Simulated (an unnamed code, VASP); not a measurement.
Two plane-wave programs on PdSO

INCAR

```
SYSTEM = PdSO
PREC = Accurate ; ENCUT = 520
EDIFF = 1E-6 ; ISMEAR = -1
SIGMA = 0.02 ; LREAL = .FALSE.
LASPH = .TRUE. ; NELM = 80
ALGO = Normal ; ISIF = 2
LWAVE = .FALSE. ; LCHARG = .FALSE.
LDIPOL = .TRUE. ; IDIPOL = 3
DIPOL = 0.5 0.5 0.304 ; NBANDS = 18
```

KPOINTS

```
Automatic mesh
0
G
  12 12 1
  0 0 0
```

Contents of POSCAR:

```
PdSO
1.0
    3.8581942808      0.0000000000      0.0000000000
   -1.9290971404      3.3412942599      0.0000000000
    0.0000000000      0.0000000000     29.5638845584
Pd O S
1 1 1
Direct
    0.3333333333      0.6666666667      0.3020434966
    0.6666666667      0.3333333333      0.3328083495
    0.6666666667      0.3333333333      0.2784246195
```

Input for the unnamed code:

```yaml
crystal:
  lattice:
    - [3.8581942808, 0.0, 0.0]
    - [-1.9290971404, 3.3412942599, 0.0]
    - [0.0, 0.0, 29.5638845584]
  atoms:
    - { symbol: Pd, position: [0.3333333333, 0.6666666667, 0.3020434966] }
    - { symbol: O, position: [0.6666666667, 0.3333333333, 0.3328083495] }
    - { symbol: S, position: [0.6666666667, 0.3333333333, 0.2784246195] }
  periodic: [true, true, false]
kpoints:
  mp_grid: { grid: [12, 12, 1] }
  band_path:
    path:
      - [0.0, 0.0, 0.0]
      - [0.5, 0.0, 0.0]
      - [0.3333333333, 0.3333333333, 0.0]
      - [0.2, 0.2, 0.0]
    npoints: 1
hamiltonian:
  xc: lda
scf:
  occupations: { method: fermi_dirac, width: 0.02 }
  n_extra_bands: 4
output:
  forces: true
  stress: true
  eigenvalues: true
```

Alike in both runs: task single point; functional LDA; k mesh 12 × 12 × 1; occupations fermi-dirac, width 0.02 eV; no spin polarisation.

```csv
,VASP,unnamed code
version,VASP 6.6.1,unnamed code
potentials or method,"VASP PAW LDA potentials, release 64 (Pd, O, S)","plane waves, PAW"
plane-wave cutoff (eV),520,420
valence electrons in the cell,22,30
```

|  | VASP | unnamed code | unnamed code less VASP |
| --- | --- | --- | --- |
| rms of the force components (eV/Å) | 0.181 | 0.163 | -0.0177 |

LDA's correlation is that of Perdew and Zunger in VASP and of Perdew and Wang (1992) in the unnamed code. Atom by atom the forces differ by 0.021 eV/Å (rms over components). VASP's potentials hold 22 valence electrons a cell and the unnamed code's 30, so a difference there can come from the potentials and not from the codes.

Run times:

|  | unnamed code | VASP |
| --- | --- | --- |
| wall time | 5.5 s | not given |
| run on | 4 threads | 1 core |
| processor | Arm Neoverse V1 | Intel Xeon 6975P-C (Granite Rapids) |
| launch command | `dft run input.yaml --threads 4 --pin off --max-ram 5529MiB --backend cpu --events-out ev --progress --plain --runs-dir out` | `mpirun -np 1 vasp_std > vasp.out` |

Each run was timed once on a shared host, so it is rough. A run may also have computed things that aren't shown. The unnamed code was a development build.
